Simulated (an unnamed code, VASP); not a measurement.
## Two plane-wave programs on SiC

The input INCAR:

```
SYSTEM = SiC
  ALGO = Normal
  EDIFF = 1E-6
  ENCUT = 600
  GGA = CA
  GGA_COMPAT = .FALSE.
  ISIF = 2
  ISMEAR = 0
  LASPH = .TRUE.
  LCHARG = .FALSE.
  LREAL = .FALSE.
  LWAVE = .FALSE.
  NBANDS = 26
  NELM = 120
  PREC = Accurate
  SIGMA = 0.05
```

File KPOINTS:

```
k-points
0
G
  10 6 6
  0 0 0
```

File POSCAR:

```
SiC
1.0
   -3.0561890844      0.0000000000      0.0000000000
    0.0000000000      0.0000000000     -5.0161734138
    0.0000000000     -5.2934747717      0.0000000000
Si C
4 4
Direct
    0.4967532432      0.9953958738      0.1666666667
    0.0369741521      0.9953958738      0.6666666667
   -0.0369741521      0.4953958738      0.3333333333
    0.5032467568      0.4953958738      0.8333333333
    0.4664026465      0.6196041262      0.1666666667
    0.0027148430      0.6196041262      0.6666666667
   -0.0027148430      0.1196041262      0.3333333333
    0.5335973535      0.1196041262      0.8333333333
```

Input for the unnamed code:

```yaml
crystal:
  lattice:
    - [-3.0561890844, 0.0, 0.0]
    - [0.0, 0.0, -5.0161734138]
    - [0.0, -5.2934747717, 0.0]
  atoms:
    - { symbol: Si, position: [0.4967532432, 0.9953958738, 0.1666666667] }
    - { symbol: Si, position: [0.0369741521, 0.9953958738, 0.6666666667] }
    - { symbol: Si, position: [-0.0369741521, 0.4953958738, 0.3333333333] }
    - { symbol: Si, position: [0.5032467568, 0.4953958738, 0.8333333333] }
    - { symbol: C, position: [0.4664026465, 0.6196041262, 0.1666666667] }
    - { symbol: C, position: [0.002714843, 0.6196041262, 0.6666666667] }
    - { symbol: C, position: [-0.002714843, 0.1196041262, 0.3333333333] }
    - { symbol: C, position: [0.5335973535, 0.1196041262, 0.8333333333] }
basis:
  ecutwfc: 520.0
kpoints:
  mp_grid: { grid: [10, 6, 6] }
hamiltonian:
  xc: lda
  pseudopotentials: { kind: paw, paw: { folder: soft_1 } }
scf:
  occupations: { method: gaussian, width: 0.05 }
output:
  forces: true
  stress: true
  eigenvalues: true
```

Change from the starting cell: mode 4 frozen in at -0.113 Å and mode 5 at +0.000 Å (largest displacements).

Alike in both runs: task single point; functional LDA; k mesh 10 × 6 × 6; occupations gaussian, width 0.05 eV; no spin polarisation.

|  | VASP | unnamed code |
| --- | --- | --- |
| version | VASP 6.6.1 | unnamed code |
| potentials or method | VASP PAW LDA potentials, release 64 (Si, C) | scalar-relativistic, plane waves, PAW |
| plane-wave cutoff (eV) | 600 | 520 |
| valence electrons in the cell | 32 | 32 |

|  | VASP | unnamed code | unnamed code less VASP |
| --- | --- | --- | --- |
| gap on the k mesh at the Fermi level (eV) | 2.04 | 2.06 | +0.015 |
| least direct gap on the mesh (eV) | 2.67 | 2.68 | +0.010 |
| pressure (GPa) | 0.0 | -0.2 | -0.25 |
| traceless stress, the component that is largest in VASP (GPa) | -0.34 | -0.33 | +0.008 |
| rms of the force components (eV/Å) | 0.243 | 0.243 | +0.0002 |

The unnamed code warns that its potentials were made for another functional, while VASP's fit it. LDA's correlation is that of Perdew and Zunger in VASP and of Perdew and Wang (1992) in the unnamed code. Atom by atom the forces differ by 0.000 eV/Å (rms over components).

Time and hardware:

- unnamed code: 20 s of wall time on 2 threads of an Arm Neoverse V1, started by `dft run input.yaml --threads 2 --pin off --max-ram 4096MiB --backend cpu --events-out ev --progress --plain --runs-dir out`.

Each run was timed once on a host shared with other jobs, which can slow it. A run may also have computed things that aren't shown. The unnamed code was a development build.
